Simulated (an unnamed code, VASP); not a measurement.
**Nb3Ag: VASP beside the unnamed code**

```
Nb Ag
1.0
     4.08801    0.00000    0.00000
     0.00000    4.08801    0.00000
     0.00000    0.00000    4.08801
Nb Ag
3 1
Cartesian
  0.0000 2.0440 2.0440
  2.0440 0.0000 2.0440
  2.0440 2.0440 0.0000
  2.0440 2.0440 2.0440
```

Alike in both runs: task relaxation of cell and atoms; functional PBE; k mesh 4 × 4 × 4; occupations gaussian, width 0.1 eV; no spin polarisation.

```csv
,VASP,unnamed code
version,VASP 6.6.1,unnamed code
potentials or method,"VASP PAW PBE potentials, release 64 (Nb_sv, Ag), cutoff 600 eV","scalar-relativistic, plane waves, PAW"
valence electrons in the cell,50,58
```

VASP gave:

- gap on the k mesh at the Fermi level, each at its own relaxed structure (eV): none
- relaxed volume (Å³/atom): 30.83
- relaxed cell length with the largest relative difference (Å): 4.977

Estimate the unnamed code's values.

gap on the k mesh at the Fermi level, each at its own relaxed structure (eV): none; relaxed volume (Å³/atom): 31.06; relaxed cell length with the largest relative difference (Å): 4.990.

A gap of «none» marks a metal or a gap that the smearing closes. VASP's potentials hold 50 valence electrons a cell and the unnamed code's 58, so a difference there can come from the potentials and not from the codes.

The k mesh is coarse, so the values compare programs but aren't converged. Noted on VASP's run: the volume moved by over 15 %.

Run times:

|  | VASP | unnamed code |
| --- | --- | --- |
| wall time | not given | 18 s |
| run on | 1 core | 1 thread |
| processor | Intel Xeon 8259CL | Arm Neoverse V2 |
| launch command | `mpirun -np 1 vasp_std > vasp.out` | `dft run input.yaml --threads 1 --pin off --max-ram 2560MiB --backend cpu --events-out ev --progress --plain --runs-dir out` |

Each run was timed once on a host shared with other jobs, which can slow it. The unnamed code's time covers its whole relaxation, of 10 steps. The unnamed code was a development build.
